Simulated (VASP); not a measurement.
# ZrSe2 in VASP: single point with HSE06

Aim: the single point of ZrSe2 with HSE06.

Everything below comes from runs of VASP 6.6.1. Logs are shortened: lines on timing, memory, paths and dates and some standing lists are left out, and cuts for length are marked.

## 1. The cell of the first run

The cell holds a slab with vacuum, 3 atoms: a = 3.711 Å, b = 3.711 Å, c = 24.260 Å, α = 90.00°, β = 90.00°, γ = 120.00°.

## 2. Single point, HSE06

POSCAR

```
ZrSe2
1.0
    3.7110028940      0.0000000000      0.0000000000
   -1.8555014470      3.2138227797      0.0000000000
    0.0000000000      0.0000000000     24.2600000000
Se Zr
2 1
Direct
    0.0000000000      0.0000000000      0.5576252776
    0.3333333333      0.6666666667      0.6905012829
    0.6666666667      0.3333333333      0.6240422872
```

INCAR.step1

```
PREC     = Accurate       # precision mode
ENCUT    = 400            # plane-wave cutoff, eV
EDIFF    = 1E-5           # SCF threshold, eV
ISMEAR   = 0              # smearing method
SIGMA    = 0.04           # smearing width, eV
LREAL    = F              # projectors in reciprocal space
LASPH    = T              # aspherical terms in the spheres
NELM     = 120            # most SCF steps
ALGO     = Normal         # electronic algorithm
ISIF     = 2              # what is computed and relaxed
LWAVE    = T              # write WAVECAR
LCHARG   = F              # write CHGCAR
LDIPOL   = T            
IDIPOL   = 3            
DIPOL    = 0.5 0.5 0.624
GGA      = PE             # functional
NBANDS   = 19             # bands
GGA_COMPAT= F            
NELMDL   = -8
```

INCAR.step2

```
PREC     = Accurate       # precision mode
ENCUT    = 400            # plane-wave cutoff, eV
EDIFF    = 1E-6           # SCF threshold, eV
ISMEAR   = 0              # smearing method
SIGMA    = 0.04           # smearing width, eV
LREAL    = F              # projectors in reciprocal space
LASPH    = T              # aspherical terms in the spheres
NELM     = 120            # most SCF steps
ALGO     = Normal         # electronic algorithm
ISIF     = 2              # what is computed and relaxed
LWAVE    = F              # write WAVECAR
LCHARG   = F              # write CHGCAR
LDIPOL   = T            
IDIPOL   = 3            
DIPOL    = 0.5 0.5 0.624
GGA      = PE             # functional
LHFCALC  = T              # exact exchange
HFSCREEN = 0.2079         # screening, 1/A
PRECFOCK = Normal       
ISTART   = 1            
NBANDS   = 19             # bands
GGA_COMPAT= F
```

KPOINTS

```
regular mesh
0
Gamma
  6 6 1
```

Potentials or basis: VASP PAW PBE potentials, release 64 (Se, Zr_sv).

The run is started by

```console
> cat potpaw_PBE.64/Se/POTCAR potpaw_PBE.64/Zr_sv/POTCAR > POTCAR
> cp INCAR.step1 INCAR
> mpirun -np 1 vasp_std > vasp.out
> cp INCAR.step2 INCAR
> mpirun -np 1 vasp_std > vasp.out
```

OUTCAR:

```text
PREC = Accurate
   ENCUT = 400
   EDIFF = 1E-6
   ISMEAR = 0
   LREAL = F
   LASPH = T
   NELM = 120
   ISIF = 2
   GGA = PE
   LHFCALC = T
   HFSCREEN = 0.2079
   PRECFOCK = Normal
   ISTART = 1

 ion  position               nearest neighbor table
   1  0.000  0.000  0.558-   3 2.68   3 2.68   3 2.68
   2  0.333  0.667  0.691-   3 2.68   3 2.68   3 2.68
   3  0.667  0.333  0.624-   1 2.68   1 2.68   1 2.68   2 2.68   2 2.68   2 2.68

  LATTYP: Found a hexagonal cell.
 ALAT       =     3.7110028940
 C/A-ratio  =     6.5373163786

  Lattice vectors:

 A1 = (   3.7110028940,   0.0000000000,   0.0000000000)
 A2 = (  -1.8555014470,   3.2138227797,   0.0000000000)
 A3 = (   0.0000000000,   0.0000000000,  24.2600000000)

Analysis of symmetry for initial positions (statically):
=====================================================================
 Subroutine PRICEL returns:
 Original cell was already a primitive cell.

 Routine SETGRP: Setting up the symmetry group for a
 hexagonal supercell.

 Subroutine GETGRP returns: Found  6 space group operations
 (whereof  6 operations were pure point group operations)
 out of a pool of 24 trial point group operations.

The static configuration has the point symmetry C_3v.

Analysis of symmetry for dynamics (positions and initial velocities):
=====================================================================
 Subroutine PRICEL returns:
 Original cell was already a primitive cell.

 Routine SETGRP: Setting up the symmetry group for a
 hexagonal supercell.

 Subroutine GETGRP returns: Found  6 space group operations
 (whereof  6 operations were pure point group operations)
 out of a pool of 24 trial point group operations.

The dynamic configuration has the point symmetry C_3v.

 Subroutine INISYM returns: Found  6 space group operations
 (whereof  6 operations are pure point group operations),
 and found     1 'primitive' translations

----------------------------------------------------------------------------------------

                                     Primitive cell

  volume of cell :     289.3370

  direct lattice vectors                    reciprocal lattice vectors
     3.711002894  0.000000000  0.000000000     0.269468936  0.155577963  0.000000000
    -1.855501447  3.213822780  0.000000000     0.000000000  0.311155925  0.000000000
     0.000000000  0.000000000 24.260000000     0.000000000  0.000000000  0.041220115

  length of vectors
     3.711002894  3.711002894 24.260000000     0.311155925  0.311155925  0.041220115

  position of ions in fractional coordinates (direct lattice)
     0.000000000  0.000000000  0.557625278
     0.333333333  0.666666667  0.690501283
     0.666666667  0.333333333  0.624042287

  ion indices of the primitive-cell ions
   primitive index   ion index
                 1           1
                 2           2
                 3           3

----------------------------------------------------------------------------------------

 KPOINTS: regular mesh

Automatic generation of k-mesh.
 Grid dimensions read from file:
 generate k-points for:    6    6    1

 Generating k-lattice:

  Cartesian coordinates                     Fractional coordinates (reciprocal lattice)
     0.044911489  0.025929660  0.000000000     0.166666667 -0.000000000  0.000000000
     0.000000000  0.051859321  0.000000000     0.000000000  0.166666667  0.000000000
     0.000000000  0.000000000  0.041220115     0.000000000  0.000000000  1.000000000

  Length of vectors
     0.051859321  0.051859321  0.041220115

  Shift w.r.t. Gamma in fractional coordinates (k-lattice)
     0.000000000  0.000000000  0.000000000

 Subroutine IBZKPT returns following result:
 ===========================================

 Found      7 irreducible k-points:

 Following reciprocal coordinates:
            Coordinates               Weight
  0.000000  0.000000  0.000000      1.000000
  0.166667  0.000000  0.000000      6.000000
  0.333333  0.000000  0.000000      6.000000
  0.500000  0.000000  0.000000      3.000000
  0.166667  0.166667  0.000000      6.000000
  0.333333  0.166667  0.000000     12.000000
  0.333333  0.333333  0.000000      2.000000
   k-points           NKPTS =      7   k-points in BZ     NKDIM =     36   number of bands    NBANDS=     19
   number of dos      NEDOS =    301   number of ions     NIONS =      3
   total plane-waves  NPLWV =  92160
   dimension x,y,z NGX =    24 NGY =   24 NGZ =  160
   dimension x,y,z NGXF=    48 NGYF=   48 NGZF=  320
   ions per type =               2   1
   NGX,Y,Z   is equivalent  to a cutoff of  10.75, 10.75, 10.96 a.u.
   NGXF,Y,Z  is equivalent  to a cutoff of  21.50, 21.50, 21.93 a.u.
 SYSTEM =  unknown system
   PREC   = accura    normal or accurate (medium, high low for compatibility)
   ISTART =      1    job   : 0-new  1-cont  2-samecut
   ICHARG =      0    charge: 1-file 2-atom 10-const
   ISPIN  =      1    spin polarized calculation?
   LNONCOLLINEAR =      F non collinear calculations
   LSORBIT =      F    spin-orbit coupling
   LASPH  =      T    aspherical Exc in radial PAW
   ENCUT  =  400.0 eV  29.40 Ry    5.42 a.u.   6.05  6.05 39.56*2*pi/ulx,y,z
   NELM   =    120;   NELMIN=  2; NELMDL=  0     # of ELM steps
   EDIFF  = 0.1E-05   stopping-criterion for ELM
   LREAL  =      F    real-space projection
   EDIFFG = 0.1E-04   stopping-criterion for IOM
   NSW    =      0    number of steps for IOM
   IBRION =     -1    ionic relax: 0-MD 1-quasi-New 2-CG
   NFREE  =      0    steps in history (QN), initial steepest desc. (CG)
   ISIF   =      2    stress and relaxation
   ISYM   =      3    0-nonsym 1-usesym 2-fastsym
   POTIM  = 0.5000    time-step for ionic-motion
   TEBEG  =    0.0;   TEEND  =   0.0 temperature during run
   PSTRESS=    0.0 pullay stress
   NELECT =      24.0000    total number of electrons
   NUPDOWN=      -1.0000    fix difference up-down
   EMIN   =  10.00;   EMAX   =-10.00  energy-range for DOS
   EFERMI =   0.00;   METHOD = LEGACY
   ISMEAR =     0;   SIGMA  =   0.04  broadening in eV -4-tet -1-fermi 0-gaus
   EFERMI_NEDOS =   21; number of points for ismear=-14 and -15
   IALGO  =     38    algorithm
   IMIX   =      1    mixing-type and parameters
     AMIX     =   0.40;   BMIX     =  1.00
     AMIX_MAG =   1.60;   BMIX_MAG =  1.00
  volume/ion in A,a.u.               =      96.45       650.85
  Fermi-wavevector in a.u.,A,eV,Ry     =   0.713966  1.349199  6.935526  0.509747
  Thomas-Fermi vector in A             =   1.801742
   LORBIT       =      0    0 simple, 1 ext, 2 COOP (PROOUT), +10 PAW based schemes
   GGA     = PE    functional components
   LHFCALC =     T    Hartree Fock is set to
   PRECFOCK=normal    Normal, Fast or Accurate (Low or Medium for compatibility)
   ENCUT4O =  -1.0   cutoff for four orbital integrals eV
   NKREDX  =     1    reduce k-point grid by
   NKREDY  =     1    reduce k-point grid by
   NKREDZ  =     1    reduce k-point grid by
   AEXX    =    0.2500 exact exchange contribution
   HFSCREEN=    0.2079 screening length (either q_TF or 0.3 A-1)
   HFSCREENC=   0.2079 screening length for correlation (either q_TF or 0.3 A-1)
   ENCUTFOCK=  -1.0 apply spherical cutoff to Coloumb kernel
   IVDW    =     0    specifies the selected vdW correction
   LEPSILON=     F    determine dielectric tensor
   LRPA    =     F    only Hartree local field effects (RPA)
 non-spin polarized calculation
 Gauss-broadening in eV      SIGMA  =   0.04
  energy-cutoff  :      400.00
  volume of cell :      289.34
 maximum number of plane-waves:      5358
  NGX = 20; NGY = 20; NGZ =126

 number of electron      23.9999996 magnetization

 dipolmoment           0.000000      0.000000      0.000258 electrons x Angstroem

 Free energy of the ion-electron system (eV)
  ---------------------------------------------------
  ext. energy  EPLUGINS =         0.00000000
  ---------------------------------------------------
  free energy    TOTEN  =       -23.30690899 eV

  energy without entropy =      -23.30690899  energy(sigma->0) =      -23.30690899

 E-fermi :  -3.1359     XC(G=0):  -2.3940

 val. band max:       -3.3086947026   @ k =   0.0000   0.0000   0.0000
 cond. band min:      -2.4436161173   @ k =   0.5000   0.0000   0.0000
 fundamental gap:      0.8650785853
 Fermi energy:        -3.1358968640

 k-point     1 :       0.0000    0.0000    0.0000
  band No.  band energies     occupation
      1     -56.3238      2.00000
      2     -32.9894      2.00000
      3     -32.8363      2.00000
      4     -32.8363      2.00000
      5     -17.7974      2.00000
      6     -16.7765      2.00000
[... 11 lines left out ...]
     18       1.9734      0.00000
     19       2.4494      0.00000

 k-point     2 :       0.1667    0.0000    0.0000
  band No.  band energies     occupation
      1     -56.3192      2.00000
      2     -32.9740      2.00000
      3     -32.9038      2.00000
      4     -32.8510      2.00000
      5     -17.5111      2.00000
      6     -16.7513      2.00000
[... 11 lines left out ...]
     18       2.6855      0.00000
     19       2.9463      0.00000

 k-point     3 :       0.3333    0.0000    0.0000
  band No.  band energies     occupation
      1     -56.3098      2.00000
      2     -33.0368      2.00000
      3     -32.9421      2.00000
      4     -32.8801      2.00000
      5     -16.9468      2.00000
      6     -16.6221      2.00000
[... 11 lines left out ...]
     18       3.5097      0.00000
     19       4.0430      0.00000

 k-point     4 :       0.5000    0.0000    0.0000
  band No.  band energies     occupation
      1     -56.3052      2.00000
      2     -33.1015      2.00000
      3     -32.9266      2.00000
      4     -32.8945      2.00000
      5     -16.8173      2.00000
      6     -16.3504      2.00000
[... 11 lines left out ...]
     18       2.9367      0.00000
     19       3.5660      0.00000

 k-point     5 :       0.1667    0.1667    0.0000
  band No.  band energies     occupation
      1     -56.3122      2.00000
      2     -32.9906      2.00000
      3     -32.9511      2.00000
      4     -32.8856      2.00000
      5     -17.0516      2.00000
      6     -16.7040      2.00000
[... 11 lines left out ...]
     18       3.5341      0.00000
     19       3.7832      0.00000

 k-point     6 :       0.3333    0.1667    0.0000
  band No.  band energies     occupation
      1     -56.3052      2.00000
      2     -33.0668      2.00000
      3     -32.9322      2.00000
      4     -32.9249      2.00000
      5     -16.7085      2.00000
      6     -16.4736      2.00000
[... 11 lines left out ...]
     18       4.0245      0.00000
     19       4.4273      0.00000

 k-point     7 :       0.3333    0.3333    0.0000
  band No.  band energies     occupation
      1     -56.3028      2.00000
      2     -33.0187      2.00000
      3     -33.0186      2.00000
      4     -32.9200      2.00000
      5     -16.4942      2.00000
      6     -16.4905      2.00000
[... 11 lines left out ...]
     18       4.7731      0.00000
     19       5.5046      0.00000

------------------------ aborting loop because EDIFF is reached ----------------------------------------

 vacuum level on the upper side and lower side of the slab       (xc-potential included)         0.003        -0.001

  FORCE on cell =-STRESS in cart. coord.  units (eV):
  Direction    XX          YY          ZZ          XY          YZ          ZX
  --------------------------------------------------------------------------------------
  -------------------------------------------------------------------------------------
  Total        1.2679294      1.2679294     -0.6623427     -0.0000000     -0.0000000     -0.0000000
  in kB        7.0210433      7.0210433     -3.6676620     -0.0000000     -0.0000000     -0.0000000
  external PRESSURE =       3.4581415 kB  Pullay stress =       0.0000000 kB

 VOLUME and BASIS-vectors are now :
 -----------------------------------------------------------------------------
  energy-cutoff  :      400.00
  volume of cell :      289.34
      direct lattice vectors                 reciprocal lattice vectors
     3.711002894  0.000000000  0.000000000     0.269468936  0.155577963  0.000000000
    -1.855501447  3.213822780  0.000000000     0.000000000  0.311155925  0.000000000
     0.000000000  0.000000000 24.260000000     0.000000000  0.000000000  0.041220115

 POSITION                                       TOTAL-FORCE (eV/Angst)
 -----------------------------------------------------------------------------------
      0.00000      0.00000     13.52799         0.000000      0.000000      0.181675
     -0.00000      2.14255     16.75156         0.000000     -0.000000     -0.190399
      1.85550      1.07127     15.13927        -0.000000      0.000000      0.008723
 -----------------------------------------------------------------------------------
    total drift:                               -0.000000      0.000000      0.000087

  FREE ENERGIE OF THE ION-ELECTRON SYSTEM (eV)
  ---------------------------------------------------
  free  energy   TOTEN  =       -23.3069089908 eV

  energy  without entropy=      -23.3069089908  energy(sigma->0) =      -23.30690899

 vacuum level on the upper side and lower side of the slab         2.601         2.597
```

It took 34 min on 1 thread of Intel Xeon Platinum 8488C (Sapphire Rapids), shared host; peak memory 0.43 GiB.

What came out:

```
Free energy            : -23.3069 eV
Largest force          : 0.190 eV/Å
Band gap on the k mesh : 0.87 eV (least direct gap 1.81 eV)
```

Forces on the atoms (eV/Å):
```
Se   0.000  0.000  0.182
Se   0.000  0.000 -0.190
Zr   0.000  0.000  0.009
```

Caveat: the PAW data sets were made with another functional, which shifts forces and pressure a little.
